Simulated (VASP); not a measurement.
# TeWSe in VASP: notebook, part 2 of 2

VASP 6.6.1. Earlier steps stand in the parts before.

### 3 Single point, PBE+D3(BJ)

This run uses another cell than the first one.

Contents of INCAR:

```
SYSTEM = TeWSe
PREC = Accurate
ENCUT = 400
EDIFF = 1E-6
ISMEAR = 0
SIGMA = 0.01
LREAL = .FALSE.
LASPH = .TRUE.
NELM = 120
ALGO = Normal
ISIF = 2
LWAVE = .FALSE.
LCHARG = .TRUE.
LDIPOL = .TRUE.
IDIPOL = 3
DIPOL = 0.5 0.5 0.500
GGA = PE
IVDW = 12
LELF = .TRUE.
LVHAR = .TRUE.
LVACPOTAV = .TRUE.
NBANDS = 20
GGA_COMPAT = .FALSE.
NELMDL = -8
```

Contents of KPOINTS:

```
regular mesh
0
G
  12 12 1
  0 0 0
```

Contents of POSCAR:

```
TeWSe
1.0
    3.1740000000      0.0000000000      0.0000000000
   -1.5870000000      2.7487646316      0.0000000000
    0.0000000000      0.0000000000     32.0000000000
W Se Te
1 1 1
Direct
    0.0000000000      0.0000000000      0.5031408310
    0.3333333333      0.6666666667      0.5525703582
    0.6666666667      0.3333333333      0.4440703582
```

Potentials or basis: VASP PAW PBE potentials, release 64 (W_sv, Se, Te).

Command:

```console
cat potpaw_PBE.64/W_sv/POTCAR potpaw_PBE.64/Se/POTCAR potpaw_PBE.64/Te/POTCAR > POTCAR
mpirun -np 1 vasp_std > vasp.out
```

OUTCAR:

```text
SYSTEM = TeWSe
   PREC = Accurate
   ENCUT = 400
   EDIFF = 1E-6
   ISMEAR = 0
   LREAL = .FALSE.
   LASPH = .TRUE.
   NELM = 120
   ISIF = 2
   GGA = PE
   IVDW = 12
   NELMDL = -8
 IVDW          = 12

 ion  position               nearest neighbor table
   1  0.000  0.000  0.503-   2 2.42   2 2.42   2 2.42   3 2.63   3 2.63   3 2.63
   2  0.333  0.667  0.553-   1 2.42   1 2.42   1 2.42
   3  0.667  0.333  0.444-   1 2.63   1 2.63   1 2.63

  LATTYP: Found a hexagonal cell.
 ALAT       =     3.1740000000
 C/A-ratio  =    10.0819155640

  Lattice vectors:

 A1 = (   3.1740000000,   0.0000000000,   0.0000000000)
 A2 = (  -1.5870000000,   2.7487646316,   0.0000000000)
 A3 = (   0.0000000000,   0.0000000000,  32.0000000000)

Analysis of symmetry for initial positions (statically):
=====================================================================
 Subroutine PRICEL returns:
 Original cell was already a primitive cell.

 Routine SETGRP: Setting up the symmetry group for a
 hexagonal supercell.

 Subroutine GETGRP returns: Found  6 space group operations
 (whereof  6 operations were pure point group operations)
 out of a pool of 24 trial point group operations.

The static configuration has the point symmetry C_3v.

Analysis of symmetry for dynamics (positions and initial velocities):
=====================================================================
 Subroutine PRICEL returns:
 Original cell was already a primitive cell.

 Routine SETGRP: Setting up the symmetry group for a
 hexagonal supercell.

 Subroutine GETGRP returns: Found  6 space group operations
 (whereof  6 operations were pure point group operations)
 out of a pool of 24 trial point group operations.

The dynamic configuration has the point symmetry C_3v.

 Subroutine INISYM returns: Found  6 space group operations
 (whereof  6 operations are pure point group operations),
 and found     1 'primitive' translations

[... 112 lines left out ...]
  Fermi-wavevector in a.u.,A,eV,Ry     =   0.742052  1.402275  7.491932  0.550641
  Thomas-Fermi vector in A             =   1.836839
   LORBIT       =      0    0 simple, 1 ext, 2 COOP (PROOUT), +10 PAW based schemes
   GGA     = PE    functional components
   LHFCALC =     F    Hartree Fock is set to
   AEXX    =    0.0000 exact exchange contribution
   IVDW    =    12    specifies the selected vdW correction
   LEPSILON=     F    determine dielectric tensor
   LRPA    =     F    only Hartree local field effects (RPA)
 non-spin polarized calculation
 Gauss-broadening in eV      SIGMA  =   0.01
  energy-cutoff  :      400.00
  volume of cell :      279.19
 maximum number of plane-waves:      5111
 NGX is ok and might be reduce to    24
   NGX = 11   NGY = 11   NGZ =105

 number of electron      25.9999998 magnetization

 dipolmoment           0.000000      0.000000      0.029189 electrons x Angstroem

 Free energy of the ion-electron system (eV)
  ---------------------------------------------------
  ext. energy  EPLUGINS =         0.00000000
  ---------------------------------------------------
  free energy    TOTEN  =       -19.07008109 eV

  energy without entropy =      -19.07008109  energy(sigma->0) =      -19.07008109

 E-fermi :  -1.1410     XC(G=0):  -2.7691

 val. band max:       -1.3681610277   @ k =   0.3333   0.3333   0.0000
 cond. band min:      -1.0094622198   @ k =   0.2500   0.2500   0.0000
 fundamental gap:      0.3586988079
 Fermi energy:        -1.1409680076

 k-point     1 :       0.0000    0.0000    0.0000
  band No.  band energies     occupation
      1     -75.5463      2.00000
      2     -39.9529      2.00000
      3     -39.7290      2.00000
      4     -39.7290      2.00000
      5     -17.1097      2.00000
      6     -15.6083      2.00000
[... 426 lines left out ...]
     19       6.0889      0.00000
     20       6.4054      0.00000

------------------------ aborting loop because EDIFF is reached ----------------------------------------

 Edisp (eV)   -1.25982

 E8    (eV) :    -0.6153

  FORCE on cell =-STRESS in cart. coord.  units (eV):
  Direction    XX          YY          ZZ          XY          YZ          ZX
  --------------------------------------------------------------------------------------
  -------------------------------------------------------------------------------------
  Total       8.46182     8.46182     9.57426     0.00000     0.00000     0.00000
  in kB      48.56015    48.56015    54.94414     0.00000     0.00000     0.00000
  external pressure =       50.69 kB  Pullay stress =        0.00 kB

 VOLUME and BASIS-vectors are now :
 -----------------------------------------------------------------------------
  energy-cutoff  :      400.00
  volume of cell :      279.19
      direct lattice vectors                 reciprocal lattice vectors
     3.174000000  0.000000000  0.000000000     0.315059861  0.181899896  0.000000000
    -1.587000000  2.748764632  0.000000000     0.000000000  0.363799792  0.000000000
     0.000000000  0.000000000 32.000000000     0.000000000  0.000000000  0.031250000

 POSITION                                       TOTAL-FORCE (eV/Angst)
 -----------------------------------------------------------------------------------
      0.00000      0.00000     16.10051         0.000000      0.000000     -0.323722
     -0.00000      1.83251     17.68225        -0.000000     -0.000000      2.940994
      1.58700      0.91625     14.21025        -0.000000      0.000000     -2.617273
 -----------------------------------------------------------------------------------
    total drift:                                0.000000      0.000000      0.000243

  FREE ENERGIE OF THE ION-ELECTRON SYSTEM (eV)
  ---------------------------------------------------
  free  energy   TOTEN  =       -20.3299012165 eV

  energy  without entropy=      -20.3299012165  energy(sigma->0) =      -20.32990122

 vacuum level on the upper side and lower side of the slab         3.185         2.579
```

Wall time 3.1 min (1 thread of Intel Xeon 8481C, shared host); peak memory 0.38 GiB.

What came out:

- Free energy: -20.3299 eV
- Largest force: 2.941 eV/Å
- Band gap on the k mesh: 0.36 eV (least direct gap 0.51 eV)
- Dispersion energy per atom: -0.420 eV

Forces on the atoms (eV/Å):
```
W    0.000  0.000 -0.324
Se   0.000  0.000  2.941
Te   0.000  0.000 -2.617
```

Caveat: spin-orbit coupling is left out, which moves the levels of the heavy elements.

### 4 Single point, PBE+D3(BJ)

Contents of INCAR:

```
PREC = Accurate ; ENCUT = 400
EDIFF = 1E-6 ; ISMEAR = 0
SIGMA = 0.01 ; LREAL = False
LASPH = True ; NELM = 120
ALGO = Normal ; ISIF = 2
LWAVE = False ; LCHARG = False
LDIPOL = True ; IDIPOL = 3
DIPOL = 0.5 0.5 0.500 ; GGA = PE
IVDW = 12 ; NBANDS = 20
GGA_COMPAT = False ; NELMDL = -8
```

Contents of KPOINTS:

```
Automatic mesh
0
Gamma
  12 12 1
```

Contents of POSCAR:

```
TeWSe
1.0
    3.3410000000      0.0000000000      0.0000000000
   -1.6705000000      2.8933908740      0.0000000000
    0.0000000000      0.0000000000     32.0000000000
W Se Te
1 1 1
Direct
    0.0000000000      0.0000000000      0.5030311486
    0.3333333333      0.6666666667      0.5513359832
    0.6666666667      0.3333333333      0.4453047332
```

Command:

```console
cat potpaw_PBE.64/W_sv/POTCAR potpaw_PBE.64/Se/POTCAR potpaw_PBE.64/Te/POTCAR > POTCAR
mpirun -np 1 vasp_std > vasp.out
```

It took 4.8 min on 1 thread of Intel Xeon 8481C, shared host; peak memory 0.39 GiB.

It converged, with:

| Item | Value |
| --- | --- |
| Free energy | -20.7333 eV |
| Largest force | 1.843 eV/Å |
| Band gap on the k mesh | 0.02 eV (least direct gap 0.37 eV) |
| Dispersion energy per atom | -0.381 eV |

Forces on the atoms (eV/Å):
```
W    0.000  0.000 -0.006
Se   0.000  0.000  1.843
Te   0.000  0.000 -1.837
```

Levels at points of the mesh, in eV from the valence-band top:
```
           k point  band 11  band 12  band 13  band 14  band 15  band 16
(0.00, 0.00, 0.00)    -1.17    -1.02    -1.02     0.76     0.76     3.00
(0.50, 0.00, 0.00)    -3.23    -2.23    -1.37     1.14     1.51     2.62
```

Caveat: spin-orbit coupling is left out, which moves the levels of the heavy elements.

### 5 Single point, PBE+D3(BJ)

This run uses another cell than the first one.

Contents of INCAR:

```
SYSTEM = TeWSe
ALGO = Normal
DIPOL = 0.5 0.5 0.500
EDIFF = 1E-6
ENCUT = 400
GGA = PE
GGA_COMPAT = .FALSE.
IDIPOL = 3
ISIF = 2
ISMEAR = 0
IVDW = 12
LASPH = .TRUE.
LCHARG = .FALSE.
LDIPOL = .TRUE.
LREAL = .FALSE.
LWAVE = .FALSE.
NBANDS = 20
NELM = 120
NELMDL = -8
PREC = Accurate
SIGMA = 0.01
```

Contents of KPOINTS:

```
k-points
0
G
  12 12 1
  0 0 0
```

Contents of POSCAR:

```
TeWSe
1.0
    3.2860000000      0.0000000000      0.0000000000
   -1.6430000000      2.8457594768      0.0000000000
    0.0000000000      0.0000000000     32.0000000000
W Se Te
1 1 1
Direct
    0.0000000000      0.0000000000      0.5034684899
    0.3333333333      0.6666666667      0.5562578582
    0.6666666667      0.3333333333      0.4403828582
```

Command:

```console
cat potpaw_PBE.64/W_sv/POTCAR potpaw_PBE.64/Se/POTCAR potpaw_PBE.64/Te/POTCAR > POTCAR
mpirun -np 1 vasp_std > vasp.out
```

Run time: 2.3 min. Hardware: 1 thread of Intel Xeon 8481C, shared host; peak memory 0.39 GiB.

It converged, with:

- Free energy: -20.9234 eV
- Largest force: 0.180 eV/Å
- Band gap on the k mesh: 0.32 eV (least direct gap 0.47 eV)
- Dispersion energy per atom: -0.381 eV

Forces on the atoms (eV/Å):
```
W    0.000  0.000 -0.046
Se   0.000  0.000 -0.133
Te   0.000  0.000  0.180
```

Levels at points of the mesh, in eV from the valence-band top:
```tsv
k point	band 10	band 11	band 12	band 13	band 14	band 15	band 16	band 17
(0.00, 0.00, 0.00)	-2.55	-1.25	-0.24	-0.24	1.63	1.63	3.16	4.05
(0.50, 0.00, 0.00)	-3.01	-2.79	-2.02	-0.51	1.53	2.02	3.37	3.63
```

Caveat: spin-orbit coupling is left out, which moves the levels of the heavy elements.

### 6 The runs side by side

```csv
cell,gap on the mesh (eV),largest force (eV/Å)
"a = 3.341, b = 3.341, c = 32.000 Å, angles 90.0, 90.0, 120.0°, 3 atoms, atomic positions A",0.07,1.21
"a = 3.174, b = 3.174, c = 32.000 Å, angles 90.0, 90.0, 120.0°, 3 atoms, atomic positions A",0.36,2.94
"a = 3.341, b = 3.341, c = 32.000 Å, angles 90.0, 90.0, 120.0°, 3 atoms, atomic positions B",0.02,1.84
"a = 3.286, b = 3.286, c = 32.000 Å, angles 90.0, 90.0, 120.0°, 3 atoms, atomic positions C",0.32,0.18
```

Alike in all rows: task single point; level PBE+D3(BJ); potentials or basis VASP PAW PBE potentials, release 64 (W_sv, Se, Te); no spin polarisation; k mesh 12 × 12 × 1; cutoff (eV) 400; smearing gaussian 0.01 eV.

Caveats: spin-orbit coupling is left out, which moves the levels of the heavy elements.

Total energies depend on the potentials used, so only differences within one code and one set of settings carry meaning.
